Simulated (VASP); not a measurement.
VSbS4:

```
CELL_PARAMETERS angstrom
0.00000 3.96149 3.96149
3.96149 0.00000 3.96149
3.96149 3.96149 0.00000
ATOMIC_POSITIONS crystal
V 0.75000 0.75000 0.75000
Sb 0.00000 0.00000 0.00000
S 0.37480 0.37480 0.87559
S 0.87559 0.37480 0.37480
S 0.37480 0.37480 0.37480
S 0.37480 0.87559 0.37480
```

The cell was generated, and may not be a known phase.

```yaml
Program: VASP 6.6.1
Task: relaxation of cell and atoms
Functional: PBE
Potentials_or_basis: VASP PAW PBE potentials, release 64 (V_sv, Sb, S)
Cutoff: 600 eV
k_mesh: 4 × 4 × 4
Occupations: gaussian, width 0.1 eV
Spin: collinear spin, ferromagnetic start
Starting_moments: "[2.0, 0.0, 0.0, 0.0, 0.0, 0.0] μB"
```

At the start: pressure -8.7 GPa; volume 20.72 Å³/atom.

Problem. Where does the relaxation end?

Solution. Over 6 steps the energy falls by 100.0 meV/atom and the volume is 17.62 Å³/atom (-15.0 %); space group F-43m (No. 216, to 0.1 Å) before and after; moment 0.00 μB per cell.

Step by step:
| step | energy change (eV) | largest force (eV/Å) | pressure (GPa) | volume (Å³) |
| --- | --- | --- | --- | --- |
| 1 | 0.0000 | 0.1413 | -8.67 | 124.34 |
| 2 | -0.5929 | 0.1817 | 0.20 | 105.22 |
| 3 | -0.5931 | 0.1809 | 0.08 | 105.44 |
| 4 | -0.5928 | 0.1798 | -0.18 | 105.80 |
| 5 | -0.5976 | 0.0982 | -0.19 | 105.77 |
| 6 | -0.5997 | 0.0025 | -0.17 | 105.73 |

Final structure:
```yaml
crystal:
  lattice:
    - [0.00000, 3.75315, 3.75315]
    - [3.75315, 0.00000, 3.75315]
    - [3.75315, 3.75315, 0.00000]
  atoms:
    - { symbol: V, position: [0.75000, 0.75000, 0.75000] }
    - { symbol: Sb, position: [0.00000, 0.00000, 0.00000] }
    - { symbol: S, position: [0.37673, 0.37673, 0.86980] }
    - { symbol: S, position: [0.86980, 0.37673, 0.37673] }
    - { symbol: S, position: [0.37673, 0.37673, 0.37673] }
    - { symbol: S, position: [0.37673, 0.86980, 0.37673] }
```

Caveat: the moments typed at the start vanished in this run.

The PBE cell relaxation behind this (6 atoms in its input) took 4.4 min on one MPI rank of AMD EPYC 9R45 (Zen 5). Launch command: `mpirun -np 1 vasp_std > vasp.out`. The host was shared, so the time is rough.
